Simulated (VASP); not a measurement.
# Na (Im-3m) in VASP: further runs

The runs below take Na through single point, with PBEsol.

Program: VASP 6.6.1. These are calculated values, not measurements. Logs are shortened: lines on timing, memory, paths and dates and some standing lists are left out, and cuts for length are marked.

**1. The cell of the first run**

Symmetry: Im-3m, No. 229, cubic system. The conventional cell has a = 4.566 Å, b = 4.566 Å, c = 4.566 Å, α = 90.00°, β = 90.00°, γ = 90.00°. Na (site symmetry m-3m) has 14 Na at 3.95 to 4.57 Å within 5.2 Å.

**2. Single point, PBEsol**

Input file INCAR:

```
  PREC = Accurate
  ENCUT = 520
  EDIFF = 1E-7
  ISMEAR = 0
  SIGMA = 0.1
  LREAL = False
  LASPH = True
  NELM = 100
  ALGO = Normal
  ISIF = 2
  LWAVE = False
  LCHARG = False
  GGA = PS
  NBANDS = 10
```

Input file KPOINTS:

```
regular mesh
0
Gamma
  6 6 6
```

Input file POSCAR:

```
Na
1.0
   -2.2827748779      2.2827748779      2.2827748779
    2.2827748779     -2.2827748779      2.2827748779
    2.2827748779      2.2827748779     -2.2827748779
Na
1
Direct
    0.0000000000      0.0000000000      0.0000000000
```

Potentials or basis: VASP PAW PBE potentials, release 64 (Na_pv).

The run is started by

```bash
$ cat potpaw_PBE.64/Na_pv/POTCAR > POTCAR
$ mpirun -np 1 vasp_std > vasp.out
```

OUTCAR:

```text
PREC = Accurate
   ENCUT = 520
   EDIFF = 1E-7
   ISMEAR = 0
   LREAL = False
   LASPH = True
   NELM = 100
   ISIF = 2
   GGA = PS

 ion  position               nearest neighbor table
   1  0.000  0.000  0.000-

  LATTYP: Found a body centered cubic cell.
 ALAT       =     4.5655497558

  Lattice vectors:

 A1 = (  -2.2827748779,   2.2827748779,   2.2827748779)
 A2 = (   2.2827748779,  -2.2827748779,   2.2827748779)
 A3 = (   2.2827748779,   2.2827748779,  -2.2827748779)

Analysis of symmetry for initial positions (statically):
=====================================================================
 Subroutine PRICEL returns:
 Original cell was already a primitive cell.

 Routine SETGRP: Setting up the symmetry group for a
 body centered cubic supercell.

 Subroutine GETGRP returns: Found 48 space group operations
 (whereof 48 operations were pure point group operations)
 out of a pool of 48 trial point group operations.

The static configuration has the point symmetry O_h .

Analysis of symmetry for dynamics (positions and initial velocities):
=====================================================================
 Subroutine PRICEL returns:
 Original cell was already a primitive cell.

 Routine SETGRP: Setting up the symmetry group for a
 body centered cubic supercell.

 Subroutine GETGRP returns: Found 48 space group operations
 (whereof 48 operations were pure point group operations)
 out of a pool of 48 trial point group operations.

The dynamic configuration has the point symmetry O_h .

 Subroutine INISYM returns: Found 48 space group operations
 (whereof 48 operations are pure point group operations),
 and found     1 'primitive' translations

----------------------------------------------------------------------------------------

                                     Primitive cell

  volume of cell :      47.5827

  direct lattice vectors                    reciprocal lattice vectors
    -2.282774878  2.282774878  2.282774878     0.000000000  0.219031673  0.219031673
     2.282774878 -2.282774878  2.282774878     0.219031673  0.000000000  0.219031673
     2.282774878  2.282774878 -2.282774878     0.219031673  0.219031673  0.000000000

  length of vectors
     3.953882071  3.953882071  3.953882071     0.309757562  0.309757562  0.309757562

  position of ions in fractional coordinates (direct lattice)
     0.000000000  0.000000000  0.000000000

  ion indices of the primitive-cell ions
   primitive index   ion index
                 1           1

----------------------------------------------------------------------------------------

 KPOINTS: regular mesh

Automatic generation of k-mesh.
 Grid dimensions read from file:
 generate k-points for:    6    6    6

 Generating k-lattice:

  Cartesian coordinates                     Fractional coordinates (reciprocal lattice)
     0.000000000  0.036505279  0.036505279     0.166666667  0.000000000  0.000000000
     0.036505279  0.000000000  0.036505279     0.000000000  0.166666667  0.000000000
     0.036505279  0.036505279  0.000000000     0.000000000  0.000000000  0.166666667

  Length of vectors
     0.051626260  0.051626260  0.051626260

  Shift w.r.t. Gamma in fractional coordinates (k-lattice)
     0.000000000  0.000000000  0.000000000

 Subroutine IBZKPT returns following result:
 ===========================================

 Found     16 irreducible k-points:

 Following reciprocal coordinates:
            Coordinates               Weight
  0.000000  0.000000  0.000000      1.000000
  0.166667  0.000000  0.000000     12.000000
  0.333333  0.000000  0.000000     12.000000
  0.500000  0.000000  0.000000      6.000000
  0.166667  0.166667  0.000000     24.000000
  0.333333  0.166667 -0.000000     48.000000
[... 8 lines left out ...]
  0.500000  0.500000  0.333333     12.000000
  0.500000  0.500000  0.500000      1.000000
   k-points           NKPTS =     16   k-points in BZ     NKDIM =     16   number of bands    NBANDS=     10
   number of dos      NEDOS =    301   number of ions     NIONS =      1
   total plane-waves  NPLWV =  27000
   dimension x,y,z NGX =    30 NGY =   30 NGZ =   30
   dimension x,y,z NGXF=    60 NGYF=   60 NGZF=   60
   ions per type =               1
   NGX,Y,Z   is equivalent  to a cutoff of  12.61, 12.61, 12.61 a.u.
   NGXF,Y,Z  is equivalent  to a cutoff of  25.23, 25.23, 25.23 a.u.
 SYSTEM =  unknown system
   PREC   = accura    normal or accurate (medium, high low for compatibility)
   ISTART =      0    job   : 0-new  1-cont  2-samecut
   ICHARG =      2    charge: 1-file 2-atom 10-const
   ISPIN  =      1    spin polarized calculation?
   LNONCOLLINEAR =      F non collinear calculations
   LSORBIT =      F    spin-orbit coupling
   LASPH  =      T    aspherical Exc in radial PAW
   ENCUT  =  520.0 eV  38.22 Ry    6.18 a.u.   7.35  7.35  7.35*2*pi/ulx,y,z
   NELM   =    100;   NELMIN=  2; NELMDL= -5     # of ELM steps
   EDIFF  = 0.1E-06   stopping-criterion for ELM
   LREAL  =      F    real-space projection
   EDIFFG = 0.1E-05   stopping-criterion for IOM
   NSW    =      0    number of steps for IOM
   IBRION =     -1    ionic relax: 0-MD 1-quasi-New 2-CG
   NFREE  =      0    steps in history (QN), initial steepest desc. (CG)
   ISIF   =      2    stress and relaxation
   ISYM   =      2    0-nonsym 1-usesym 2-fastsym
   POTIM  = 0.5000    time-step for ionic-motion
   TEBEG  =    0.0;   TEEND  =   0.0 temperature during run
   PSTRESS=    0.0 pullay stress
   NELECT =       7.0000    total number of electrons
   NUPDOWN=      -1.0000    fix difference up-down
   EMIN   =  10.00;   EMAX   =-10.00  energy-range for DOS
   EFERMI =   0.00;   METHOD = LEGACY
   ISMEAR =     0;   SIGMA  =   0.10  broadening in eV -4-tet -1-fermi 0-gaus
   EFERMI_NEDOS =   21; number of points for ismear=-14 and -15
   IALGO  =     38    algorithm
   IMIX   =      4    mixing-type and parameters
     AMIX     =   0.40;   BMIX     =  1.00
     AMIX_MAG =   1.60;   BMIX_MAG =  1.00
  volume/ion in A,a.u.               =      47.58       321.10
  Fermi-wavevector in a.u.,A,eV,Ry     =   0.864220  1.633139 10.161873  0.746877
  Thomas-Fermi vector in A             =   1.982285
   LORBIT       =      0    0 simple, 1 ext, 2 COOP (PROOUT), +10 PAW based schemes
   GGA     = PS    functional components
   LHFCALC =     F    Hartree Fock is set to
   AEXX    =    0.0000 exact exchange contribution
   IVDW    =     0    specifies the selected vdW correction
   LEPSILON=     F    determine dielectric tensor
   LRPA    =     F    only Hartree local field effects (RPA)
 non-spin polarized calculation
 Gauss-broadening in eV      SIGMA  =   0.10
  energy-cutoff  :      520.00
  volume of cell :       47.58
 maximum number of plane-waves:      1294
 NGX is ok and might be reduce to    30
   NGX = 15   NGY = 15   NGZ = 15

 number of electron       7.0000013 magnetization

 Free energy of the ion-electron system (eV)
  ---------------------------------------------------
  ext. energy  EPLUGINS =         0.00000000
  ---------------------------------------------------
  free energy    TOTEN  =        -1.31822520 eV

  energy without entropy =       -1.30584183  energy(sigma->0) =       -1.31203351

 E-fermi :  -0.2901     XC(G=0):  -5.8816

 val. band max:       -0.6739852500   @ k =   0.1667   0.1667   0.1667
 cond. band min:      -0.2789860384   @ k =   0.3333   0.1667  -0.0000
 fundamental gap:      0.3949992116
 Fermi energy:        -0.2901095828

 k-point     1 :       0.0000    0.0000    0.0000
  band No.  band energies     occupation
      1     -25.3321      2.00000
      2     -25.3321      2.00000
      3     -25.3321      2.00000
      4      -3.0989      2.00000
      5       9.8937      0.00000
      6       9.8937      0.00000
      7       9.8937      0.00000
      8      10.7649      0.00000
      9      10.7649      0.00000
     10      10.9473      0.00000

 k-point     2 :       0.1667    0.0000    0.0000
  band No.  band energies     occupation
      1     -25.3356      2.00000
      2     -25.3333      2.00000
      3     -25.3321      2.00000
      4      -2.6886      2.00000
      5       6.6313      0.00000
      6       8.4618      0.00000
      7       8.6223      0.00000
      8       9.0667      0.00000
      9       9.7058      0.00000
     10      11.3931      0.00000

 k-point     3 :       0.3333    0.0000    0.0000
  band No.  band energies     occupation
      1     -25.3427      2.00000
      2     -25.3359      2.00000
      3     -25.3320      2.00000
      4      -1.4725      2.00000
      5       3.2426      0.00000
      6       7.3009      0.00000
      7       7.6254      0.00000
      8       7.9629      0.00000
      9       8.7511      0.00000
     10      12.4036      0.00000

 k-point     4 :       0.5000    0.0000    0.0000
  band No.  band energies     occupation
      1     -25.3462      2.00000
      2     -25.3371      2.00000
      3     -25.3320      2.00000
      4       0.3856      0.00000
      5       0.6569      0.00000
      6       6.9082      0.00000
      7       7.2915      0.00000
      8       7.5957      0.00000
      9       8.3810      0.00000
     10      13.6748      0.00000
[... 118 lines left out ...]
 k-point    14 :      -0.3333    0.3333    0.3333
  band No.  band energies     occupation
      1     -25.3415      2.00000
      2     -25.3400      2.00000
      3     -25.3400      2.00000
      4       0.1165      0.00000
      5       4.5284      0.00000
      6       4.5284      0.00000
      7       4.5975      0.00000
      8       5.7551      0.00000
      9       9.5146      0.00000
     10      13.0544      0.00000

 k-point    15 :       0.5000    0.5000    0.3333
  band No.  band energies     occupation
      1     -25.3436      2.00000
      2     -25.3413      2.00000
      3     -25.3400      2.00000
      4       1.8984      0.00000
      5       2.2270      0.00000
      6       4.1650      0.00000
      7       4.7095      0.00000
      8       6.4774      0.00000
      9       7.3638      0.00000
     10      13.0292      0.00000

 k-point    16 :       0.5000    0.5000    0.5000
  band No.  band energies     occupation
      1     -25.3427      2.00000
      2     -25.3427      2.00000
      3     -25.3427      2.00000
      4       3.7984      0.00000
      5       3.7984      0.00000
      6       3.8026      0.00000
      7       3.8026      0.00000
      8       3.8026      0.00000
      9       5.6072      0.00000
     10      16.4781      0.00000

------------------------ aborting loop because EDIFF is reached ----------------------------------------

  FORCE on cell =-STRESS in cart. coord.  units (eV):
  Direction    XX          YY          ZZ          XY          YZ          ZX
  --------------------------------------------------------------------------------------
  -------------------------------------------------------------------------------------
  Total       -0.3673246     -0.3673246     -0.3673246     -0.0000000      0.0000000     -0.0000000
  in kB      -12.3683380    -12.3683380    -12.3683380     -0.0000000      0.0000000     -0.0000000
  external PRESSURE =     -12.3683380 kB  Pullay stress =       0.0000000 kB

 VOLUME and BASIS-vectors are now :
 -----------------------------------------------------------------------------
  energy-cutoff  :      520.00
  volume of cell :       47.58
      direct lattice vectors                 reciprocal lattice vectors
    -2.282774878  2.282774878  2.282774878     0.000000000  0.219031673  0.219031673
     2.282774878 -2.282774878  2.282774878     0.219031673  0.000000000  0.219031673
     2.282774878  2.282774878 -2.282774878     0.219031673  0.219031673  0.000000000

 POSITION                                       TOTAL-FORCE (eV/Angst)
 -----------------------------------------------------------------------------------
      0.00000      0.00000      0.00000        -0.000000      0.000000     -0.000000
 -----------------------------------------------------------------------------------
    total drift:                               -0.000000     -0.000000      0.000000

  FREE ENERGIE OF THE ION-ELECTRON SYSTEM (eV)
  ---------------------------------------------------
  free  energy   TOTEN  =        -1.3182251978 eV

  energy  without entropy=       -1.3058418259  energy(sigma->0) =       -1.31203351
```

Run time: 3.7 s. Hardware: 1 thread of Intel Xeon 6975P-C (Granite Rapids), shared host; peak memory 0.15 GiB.

Results:

| Property | Result |
| --- | --- |
| Free energy | -1.3182 eV |
| Pressure | -1.2 GPa |

Caveat: the PAW data sets were made with another functional, which shifts forces and pressure a little.

**3. Single point, PBEsol**

This run uses another cell than the first one, of 36.42 Å³/atom, 0.765 times its volume.

Input file INCAR:

```
SYSTEM = Na
PREC     = Accurate       ! precision mode
ENCUT    = 520            ! plane-wave cutoff, eV
EDIFF    = 1E-6           ! SCF threshold, eV
ISMEAR   = 0              ! smearing method
SIGMA    = 0.1            ! smearing width, eV
LREAL    = .FALSE.        ! projectors in reciprocal space
LASPH    = .TRUE.         ! aspherical terms in the spheres
NELM     = 60             ! most SCF steps
ALGO     = Normal         ! electronic algorithm
ISIF     = 2              ! what is computed and relaxed
LWAVE    = .FALSE.        ! write WAVECAR
LCHARG   = .FALSE.        ! write CHGCAR
GGA      = PS             ! functional
NBANDS   = 10             ! bands
```

Input file KPOINTS:

```
Automatic mesh
0
G
  14 14 14
  0 0 0
```

Input file POSCAR:

```
Na
1.0
   -2.0882015783      2.0882015783      2.0882015783
    2.0882015783     -2.0882015783      2.0882015783
    2.0882015783      2.0882015783     -2.0882015783
Na
1
Direct
    0.0000000000      0.0000000000      0.0000000000
```

Potentials or basis: VASP PAW PBE potentials, release 64 (Na_pv).

The run is started by

```bash
$ cat potpaw_PBE.64/Na_pv/POTCAR > POTCAR
$ mpirun -np 1 vasp_std > vasp.out
```

Wall time 9.6 s (1 thread of Intel Xeon 6975P-C (Granite Rapids), shared host); peak memory 0.16 GiB.

Results (log left out):

```
Free energy : -1.4004 eV
Pressure    : -0.1 GPa
```

Levels at points of the mesh, in eV from the Fermi level:
```
           k point  band 1  band 2  band 3  band 4  band 5  band 6  band 7  band 8
(0.00, 0.00, 0.00)  -24.75  -24.75  -24.75   -3.29   11.87   11.87   11.87   12.89
(0.50, 0.00, 0.00)  -24.78  -24.76  -24.75    0.78    1.27    8.30    9.30    9.39
(0.50, 0.50, 0.50)  -24.77  -24.77  -24.77    4.57    4.57    4.97    4.97    4.97
```

Caveat: the PAW data sets were made with another functional, which shifts forces and pressure a little.
